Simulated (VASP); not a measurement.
# Rh (Fm-3m) in VASP: a series of runs

Rh is run at these levels: PBE; tasks: single point, relaxation of cell and atoms.

All numbers are computed with VASP 6.6.1; they aren't measurements. Logs are shortened: lines on timing, memory, paths and dates and some standing lists are left out, and cuts for length are marked.

## Step 1: The cell of the first run

The structure is cubic, space group Fm-3m (No. 225). The conventional cell has a = 3.830 Å, b = 3.830 Å, c = 3.830 Å, α = 90.00°, β = 90.00°, γ = 90.00°. Within 3.6 Å of Rh (site symmetry m-3m) lie 12 Rh at 2.71 Å.

## Step 2: Single point, PBE

INCAR reads:

```
  ALGO = Normal
  EDIFF = 1E-6
  ENCUT = 500
  GGA = PE
  GGA_COMPAT = False
  ISIF = 2
  ISMEAR = 0
  LASPH = True
  LCHARG = True
  LELF = True
  LREAL = False
  LVHAR = True
  LWAVE = False
  NBANDS = 14
  NELM = 120
  PREC = Accurate
  SIGMA = 0.1
```

KPOINTS reads:

```
k-points
0
Gamma
  18 18 18
```

POSCAR reads:

```
Rh
1.0
    0.0000000000      1.9149195593      1.9149195593
    1.9149195593      0.0000000000      1.9149195593
    1.9149195593      1.9149195593      0.0000000000
Rh
1
Direct
    0.0000000000      0.0000000000      0.0000000000
```

Potentials or basis: VASP PAW PBE potentials, release 64 (Rh_pv).

Run with:

```sh
cat potpaw_PBE.64/Rh_pv/POTCAR > POTCAR
mpirun -np 1 vasp_std > vasp.out
```

OUTCAR:

```text
EDIFF = 1E-6
   ENCUT = 500
   GGA = PE
   ISIF = 2
   ISMEAR = 0
   LASPH = True
   LREAL = False
   NELM = 120
   PREC = Accurate

 ion  position               nearest neighbor table
   1  0.000  0.000  0.000-

  LATTYP: Found a face centered cubic cell.
 ALAT       =     3.8298391186

  Lattice vectors:

 A1 = (   0.0000000000,   1.9149195593,   1.9149195593)
 A2 = (   1.9149195593,   0.0000000000,   1.9149195593)
 A3 = (   1.9149195593,   1.9149195593,   0.0000000000)

Analysis of symmetry for initial positions (statically):
=====================================================================
 Subroutine PRICEL returns:
 Original cell was already a primitive cell.

 Routine SETGRP: Setting up the symmetry group for a
 face centered cubic supercell.

 Subroutine GETGRP returns: Found 48 space group operations
 (whereof 48 operations were pure point group operations)
 out of a pool of 48 trial point group operations.

The static configuration has the point symmetry O_h .

Analysis of symmetry for dynamics (positions and initial velocities):
=====================================================================
 Subroutine PRICEL returns:
 Original cell was already a primitive cell.

 Routine SETGRP: Setting up the symmetry group for a
 face centered cubic supercell.

 Subroutine GETGRP returns: Found 48 space group operations
 (whereof 48 operations were pure point group operations)
 out of a pool of 48 trial point group operations.

The dynamic configuration has the point symmetry O_h .

 Subroutine INISYM returns: Found 48 space group operations
 (whereof 48 operations are pure point group operations),
 and found     1 'primitive' translations

----------------------------------------------------------------------------------------

                                     Primitive cell

  volume of cell :      14.0437

  direct lattice vectors                    reciprocal lattice vectors
     0.000000000  1.914919559  1.914919559    -0.261107574  0.261107574  0.261107574
     1.914919559  0.000000000  1.914919559     0.261107574 -0.261107574  0.261107574
     1.914919559  1.914919559  0.000000000     0.261107574  0.261107574 -0.261107574

  length of vectors
     2.708105212  2.708105212  2.708105212     0.452251584  0.452251584  0.452251584

  position of ions in fractional coordinates (direct lattice)
     0.000000000  0.000000000  0.000000000

  ion indices of the primitive-cell ions
   primitive index   ion index
                 1           1

----------------------------------------------------------------------------------------

 KPOINTS: k-points

Automatic generation of k-mesh.
 Grid dimensions read from file:
 generate k-points for:   18   18   18

 Generating k-lattice:

  Cartesian coordinates                     Fractional coordinates (reciprocal lattice)
    -0.014505976  0.014505976  0.014505976     0.055555556  0.000000000  0.000000000
     0.014505976 -0.014505976  0.014505976     0.000000000  0.055555556  0.000000000
     0.014505976  0.014505976 -0.014505976     0.000000000  0.000000000  0.055555556

  Length of vectors
     0.025125088  0.025125088  0.025125088

  Shift w.r.t. Gamma in fractional coordinates (k-lattice)
     0.000000000  0.000000000  0.000000000

 Subroutine IBZKPT returns following result:
 ===========================================

 Found    195 irreducible k-points:

 Following reciprocal coordinates:
            Coordinates               Weight
  0.000000  0.000000  0.000000      1.000000
  0.055556  0.000000  0.000000      8.000000
  0.111111  0.000000  0.000000      8.000000
  0.166667  0.000000  0.000000      8.000000
  0.222222  0.000000  0.000000      8.000000
  0.277778  0.000000  0.000000      8.000000
[... 16 lines left out ...]
 -0.277778  0.055556  0.000000     24.000000
 -0.222222  0.055556  0.000000     24.000000
 [... further k-points ...]
   k-points           NKPTS =    195   k-points in BZ     NKDIM =    195   number of bands    NBANDS=     14
   number of dos      NEDOS =    301   number of ions     NIONS =      1
   total plane-waves  NPLWV =   8000
   dimension x,y,z NGX =    20 NGY =   20 NGZ =   20
   dimension x,y,z NGXF=    40 NGYF=   40 NGZF=   40
   ions per type =               1
   NGX,Y,Z   is equivalent  to a cutoff of  12.28, 12.28, 12.28 a.u.
   NGXF,Y,Z  is equivalent  to a cutoff of  24.56, 24.56, 24.56 a.u.
 SYSTEM =  unknown system
   PREC   = accura    normal or accurate (medium, high low for compatibility)
   ISTART =      0    job   : 0-new  1-cont  2-samecut
   ICHARG =      2    charge: 1-file 2-atom 10-const
   ISPIN  =      1    spin polarized calculation?
   LNONCOLLINEAR =      F non collinear calculations
   LSORBIT =      F    spin-orbit coupling
   LASPH  =      T    aspherical Exc in radial PAW
   ENCUT  =  500.0 eV  36.75 Ry    6.06 a.u.   4.94  4.94  4.94*2*pi/ulx,y,z
   NELM   =    120;   NELMIN=  2; NELMDL= -5     # of ELM steps
   EDIFF  = 0.1E-05   stopping-criterion for ELM
   LREAL  =      F    real-space projection
   EDIFFG = 0.1E-04   stopping-criterion for IOM
   NSW    =      0    number of steps for IOM
   IBRION =     -1    ionic relax: 0-MD 1-quasi-New 2-CG
   NFREE  =      0    steps in history (QN), initial steepest desc. (CG)
   ISIF   =      2    stress and relaxation
   ISYM   =      2    0-nonsym 1-usesym 2-fastsym
   POTIM  = 0.5000    time-step for ionic-motion
   TEBEG  =    0.0;   TEEND  =   0.0 temperature during run
   PSTRESS=    0.0 pullay stress
   NELECT =      15.0000    total number of electrons
   NUPDOWN=      -1.0000    fix difference up-down
   EMIN   =  10.00;   EMAX   =-10.00  energy-range for DOS
   EFERMI =   0.00;   METHOD = LEGACY
   ISMEAR =     0;   SIGMA  =   0.10  broadening in eV -4-tet -1-fermi 0-gaus
   EFERMI_NEDOS =   21; number of points for ismear=-14 and -15
   IALGO  =     38    algorithm
   IMIX   =      4    mixing-type and parameters
     AMIX     =   0.40;   BMIX     =  1.00
     AMIX_MAG =   1.60;   BMIX_MAG =  1.00
  volume/ion in A,a.u.               =      14.04        94.77
  Fermi-wavevector in a.u.,A,eV,Ry     =   1.673445  3.162352 38.101992  2.800417
  Thomas-Fermi vector in A             =   2.758415
   LORBIT       =      0    0 simple, 1 ext, 2 COOP (PROOUT), +10 PAW based schemes
   GGA     = PE    functional components
   LHFCALC =     F    Hartree Fock is set to
   AEXX    =    0.0000 exact exchange contribution
   IVDW    =     0    specifies the selected vdW correction
   LEPSILON=     F    determine dielectric tensor
   LRPA    =     F    only Hartree local field effects (RPA)
 non-spin polarized calculation
 Gauss-broadening in eV      SIGMA  =   0.10
  energy-cutoff  :      500.00
  volume of cell :       14.04
 maximum number of plane-waves:       368
   NGX =  9   NGY =  9   NGZ =  9

 number of electron      15.0000003 magnetization

 Free energy of the ion-electron system (eV)
  ---------------------------------------------------
  ext. energy  EPLUGINS =         0.00000000
  ---------------------------------------------------
  free energy    TOTEN  =        -7.26166061 eV

  energy without entropy =       -7.25449786  energy(sigma->0) =       -7.25807923

 E-fermi :  11.5202     XC(G=0): -13.8959

 val. band max:       11.5200083242   @ k =   0.5000   0.3889   0.0556
 cond. band min:      11.5281429056   @ k =  -0.4444   0.3333   0.1667
 fundamental gap:      0.0081345813
 Fermi energy:        11.5201998808

 k-point     1 :       0.0000    0.0000    0.0000
  band No.  band energies     occupation
      1     -34.8307      2.00000
      2     -34.8307      2.00000
      3     -34.8307      2.00000
      4       3.7152      2.00000
      5       8.5370      2.00000
      6       8.5370      2.00000
      7       8.5370      2.00000
      8      10.5527      2.00000
      9      10.5527      2.00000
     10      27.5275      0.00000
     11      32.1003      0.00000
     12      32.8678      0.00000
     13      32.8678      0.00000
     14      32.8678      0.00000

 k-point     2 :       0.0556    0.0000    0.0000
  band No.  band energies     occupation
      1     -34.8519      2.00000
      2     -34.8336      2.00000
      3     -34.8336      2.00000
      4       3.8375      2.00000
      5       8.4836      2.00000
      6       8.5845      2.00000
      7       8.5845      2.00000
      8      10.5264      2.00000
      9      10.5264      2.00000
     10      27.7012      0.00000
     11      32.0915      0.00000
     12      32.1763      0.00000
     13      33.0430      0.00000
     14      33.0430      0.00000

 k-point     3 :       0.1111    0.0000    0.0000
  band No.  band energies     occupation
      1     -34.9126      2.00000
      2     -34.8419      2.00000
      3     -34.8419      2.00000
      4       4.1885      2.00000
      5       8.3497      2.00000
      6       8.7084      2.00000
      7       8.7084      2.00000
      8      10.4698      2.00000
      9      10.4698      2.00000
     10      28.1614      0.00000
     11      30.7135      0.00000
     12      32.1019      0.00000
     13      33.5507      0.00000
     14      33.5507      0.00000

 k-point     4 :       0.1667    0.0000    0.0000
  band No.  band energies     occupation
      1     -35.0050      2.00000
      2     -34.8545      2.00000
      3     -34.8545      2.00000
      4       4.7111      2.00000
      5       8.2189      2.00000
      6       8.8471      2.00000
      7       8.8471      2.00000
      8      10.4540      2.00000
      9      10.4540      2.00000
     10      28.6272      0.00000
     11      29.1754      0.00000
     12      32.1006      0.00000
     13      34.3344      0.00000
     14      34.3344      0.00000

 k-point     5 :       0.2222    0.0000    0.0000
  band No.  band energies     occupation
      1     -35.1171      2.00000
      2     -34.8700      2.00000
      3     -34.8700      2.00000
      4       5.2678      2.00000
      5       8.2548      2.00000
      6       8.9053      2.00000
      7       8.9053      2.00000
      8      10.5807      2.00000
      9      10.5807      2.00000
     10      27.3271      0.00000
     11      29.0869      0.00000
[... 276 lines left out ...]
 k-point    22 :      -0.3333    0.0556    0.0000
  band No.  band energies     occupation
      1     -35.3733      2.00000
      2     -34.9286      2.00000
      3     -34.9014      2.00000
      4       5.8091      2.00000
      5       8.6238      2.00000
      6       8.7267      2.00000
      7       9.6630      2.00000
      8      11.1818      2.00000
      9      11.9892      0.00000
     10      23.1871      0.00000
     11      28.0607      0.00000
     12      32.1001      0.00000
     13      33.0668      0.00000
     14      35.0523      0.00000

 k-point    23 :      -0.2778    0.0556    0.0000
  band No.  band energies     occupation
      1     -35.2722      2.00000
      2     -34.9148      2.00000
      3     -34.8851      2.00000
      4       5.7921      2.00000
      5       8.6663      2.00000
      6       8.8668      2.00000
      7       8.8773      2.00000
      8      10.7307      2.00000
      9      11.4644      1.57026
     10      25.0398      0.00000
     11      28.6999      0.00000
     12      32.1003      0.00000
     13      33.8761      0.00000
     14      36.4366      0.00000

 k-point    24 :      -0.2222    0.0556    0.0000
  band No.  band energies     occupation
      1     -35.1586      2.00000
      2     -34.8979      2.00000
      3     -34.8684      2.00000
      4       5.5245      2.00000
      5       8.2037      2.00000
      6       8.9166      2.00000
      7       8.9677      2.00000
      8      10.3709      2.00000
      9      11.0281      2.00000
     10      26.8273      0.00000
     11      29.1382      0.00000
     12      32.1004      0.00000
     13      34.1739      0.00000
     14      36.0390      0.00000

 [... further k-points ...]

------------------------ aborting loop because EDIFF is reached ----------------------------------------

  FORCE on cell =-STRESS in cart. coord.  units (eV):
  Direction    XX          YY          ZZ          XY          YZ          ZX
  --------------------------------------------------------------------------------------
  -------------------------------------------------------------------------------------
  Total        0.0087316      0.0087316      0.0087316      0.0000000      0.0000000      0.0000000
  in kB        0.9961468      0.9961468      0.9961468      0.0000000      0.0000000      0.0000000
  external PRESSURE =       0.9961468 kB  Pullay stress =       0.0000000 kB

 VOLUME and BASIS-vectors are now :
 -----------------------------------------------------------------------------
  energy-cutoff  :      500.00
  volume of cell :       14.04
      direct lattice vectors                 reciprocal lattice vectors
     0.000000000  1.914919559  1.914919559    -0.261107574  0.261107574  0.261107574
     1.914919559  0.000000000  1.914919559     0.261107574 -0.261107574  0.261107574
     1.914919559  1.914919559  0.000000000     0.261107574  0.261107574 -0.261107574

 POSITION                                       TOTAL-FORCE (eV/Angst)
 -----------------------------------------------------------------------------------
      0.00000      0.00000      0.00000         0.000000      0.000000      0.000000
 -----------------------------------------------------------------------------------
    total drift:                                0.000000      0.000000      0.000000

  FREE ENERGIE OF THE ION-ELECTRON SYSTEM (eV)
  ---------------------------------------------------
  free  energy   TOTEN  =        -7.2616606140 eV

  energy  without entropy=       -7.2544978552  energy(sigma->0) =       -7.25807923
```

It took 16 s on 1 thread of Intel Xeon 8481C, shared host; peak memory 0.15 GiB.

What came out:

```yaml
Free_energy: -7.2617 eV
Pressure: 0.1 GPa
Band_gap_on_the_k_mesh: zero (an odd number of electrons rules out a gap without spin polarisation)
```

Levels at points of the mesh, in eV from the Fermi level:
```tsv
k point	band 5	band 6	band 7	band 8	band 9	band 10
(0.00, 0.00, 0.00)	-2.98	-2.98	-2.98	-0.97	-0.97	16.01
(0.50, 0.00, 0.00)	-3.06	-3.06	0.54	0.54	0.75	8.42
(0.50, 0.50, 0.00)	-5.76	0.51	0.94	0.94	3.24	12.00
```

## Step 3: Single point, PBE

This run uses another cell than the first one, of 14.09 Å³/atom.

INCAR reads:

```
SYSTEM = Rh
PREC = Accurate
ENCUT = 500
EDIFF = 1E-6
ISMEAR = 0
SIGMA = 0.1
LREAL = .FALSE.
LASPH = .TRUE.
NELM = 120
ALGO = Normal
ISIF = 2
LWAVE = .FALSE.
LCHARG = .FALSE.
GGA = PE
NBANDS = 14
GGA_COMPAT = .FALSE.
```

KPOINTS reads:

```
regular mesh
0
G
  8 8 8
  0 0 0
```

POSCAR reads:

```
Rh
1.0
    0.0000000000      1.9168328427      1.9168328427
    1.9168328427      0.0000000000      1.9168328427
    1.9168328427      1.9168328427      0.0000000000
Rh
1
Direct
    0.0000000000      0.0000000000      0.0000000000
```

Potentials or basis: VASP PAW PBE potentials, release 64 (Rh_pv).

Run with:

```sh
cat potpaw_PBE.64/Rh_pv/POTCAR > POTCAR
mpirun -np 1 vasp_std > vasp.out
```

It used 5.5 s of CPU time on 1 thread of Intel Xeon 8481C, on a shared host.

It converged, with:

| Item | Value |
| --- | --- |
| Free energy | -7.2324 eV |
| Pressure | 0.2 GPa |
| Band gap on the k mesh | zero (an odd number of electrons rules out a gap without spin polarisation) |

Levels at points of the mesh, in eV from the Fermi level:
```csv
k point,band 3,band 4,band 5,band 6,band 7,band 8,band 9,band 10,band 11,band 12
"(0.00, 0.00, 0.00)",-46.34,-7.81,-2.98,-2.98,-2.98,-0.96,-0.96,15.97,20.64,21.30
"(0.50, 0.00, 0.00)",-46.43,-5.94,-3.05,-3.05,0.54,0.54,0.73,8.38,15.47,20.64
"(0.50, 0.50, 0.00)",-46.59,-6.11,-5.75,0.51,0.93,0.93,3.20,11.95,13.15,13.15
```

## Step 4: Relaxation of cell and atoms, PBE

This run uses another cell than the first one, of 14.09 Å³/atom.

INCAR reads:

```
SYSTEM = Rh
ALGO = Normal ; EDIFF = 1E-7
EDIFFG = -0.002 ; ENCUT = 500
GGA = PE ; GGA_COMPAT = .FALSE.
IBRION = 2 ; ISIF = 3
ISMEAR = 0 ; LASPH = .TRUE.
LCHARG = .FALSE. ; LREAL = .FALSE.
LWAVE = .FALSE. ; NELM = 120
NELMIN = 4 ; NSW = 100
PREC = Accurate ; SIGMA = 0.1
```

KPOINTS reads:

```
k-points
0
G
  18 18 18
  0 0 0
```

POSCAR is that of step 3.

Run with:

```sh
cat potpaw_PBE.64/Rh_pv/POTCAR > POTCAR
mpirun -np 1 vasp_std > vasp.out
```

Wall time 56 s (1 thread of Intel Xeon 8481C, shared host); peak memory 0.15 GiB.

Results (log left out):

* Free energy: -7.2617 eV
* Relaxed volume: 14.05 Å³/atom
* Relaxed cell: a = 2.708 Å, b = 2.708 Å, c = 2.708 Å, α = 60.00°, β = 60.00°, γ = 60.00°
* Space group after relaxing (to 0.1 Å): Fm-3m (No. 225)
* Energy gained by relaxing: 0.1 meV/atom
* Ionic steps: 3
* Pressure after relaxing: 0.0 GPa
* Band gap on the k mesh: zero (an odd number of electrons rules out a gap without spin polarisation)

Final structure:
```
Rh
1.0
     0.00000    1.91515    1.91515
     1.91515    0.00000    1.91515
     1.91515    1.91515    0.00000
Rh
1
Direct
  0.00000 0.00000 0.00000
```

Levels at points of the mesh, in eV from the Fermi level:
```
           k point  band 3  band 4  band 5  band 6  band 7  band 8  band 9  band 10  band 11
(0.00, 0.00, 0.00)  -46.35   -7.80   -2.98   -2.98   -2.98   -0.97   -0.97    16.01    20.58
(0.50, 0.00, 0.00)  -46.44   -5.94   -3.05   -3.05    0.54    0.54    0.76     8.42    15.50
(0.50, 0.50, 0.00)  -46.60   -6.12   -5.76    0.51    0.94    0.94    3.24    12.00    13.19
```

## Step 5: Overview

| task | cell | k mesh | gap on the mesh (eV) | pressure (GPa) |
| --- | --- | --- | --- | --- |
| single point | a = 2.708 Å, angles 60.0°, 1 atom | 18 × 18 × 18 | none | 0.1 |
| single point | a = 2.711 Å, angles 60.0°, 1 atom | 8 × 8 × 8 | none | 0.2 |
| relaxation of cell and atoms | relaxed from a = 2.711 Å, angles 60.0°, 1 atom | 18 × 18 × 18 | none | 0.0 |

Alike in all rows: level PBE; potentials or basis VASP PAW PBE potentials, release 64 (Rh_pv); no spin polarisation; cutoff (eV) 500; smearing gaussian 0.1 eV.

Total energies depend on the potentials used, so only differences within one code and one set of settings carry meaning.

The gap in the log of VASP goes by the Fermi energy; the results here count the filled bands.